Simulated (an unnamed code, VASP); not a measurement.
# Two plane-wave programs on ScSF

```
Sc S F
1.0
     3.73650    0.00000    0.00000
    -1.86825    3.23590    0.00000
     0.00000    0.00000    4.32285
Sc S F
1 1 1
Direct
  0.66667 0.33333 0.87330
  0.33333 0.66667 0.51727
  0.00000 0.00000 0.00000
```

Alike in both runs: task relaxation of cell and atoms; functional PBE; dispersion D3(BJ); k mesh 6 × 6 × 4; occupations gaussian, width 0.1 eV; no spin polarisation.

```csv
,VASP,unnamed code
version,VASP 6.6.1,unnamed code
potentials or method,"VASP PAW PBE potentials, release 64 (Sc_sv, S, F), cutoff 600 eV","scalar-relativistic, plane waves, PAW"
valence electrons in the cell,24,24
```

|  | VASP | unnamed code | unnamed code less VASP |
| --- | --- | --- | --- |
| gap on the k mesh at the Fermi level, each at its own relaxed structure (eV) | 1.08 | 1.11 | +0.030 |
| relaxed volume (Å³/atom) | 14.21 | 14.20 | -0.008 |
| relaxed cell length with the largest relative difference (Å) | 3.612 | 3.619 | +0.0075 |

Noted on VASP's run: the volume moved by over 15 %.

Cost of the runs:

- unnamed code: 29 s of wall time on 1 thread of an Arm Neoverse V2, started by `dft run input.yaml --threads 1 --pin off --max-ram 2048MiB --backend cpu --events-out ev --progress --plain --runs-dir out`.

Each time is that of a single run on a shared host, so it is rough. The unnamed code's time covers its whole relaxation, of 14 steps. The unnamed code was a development build.
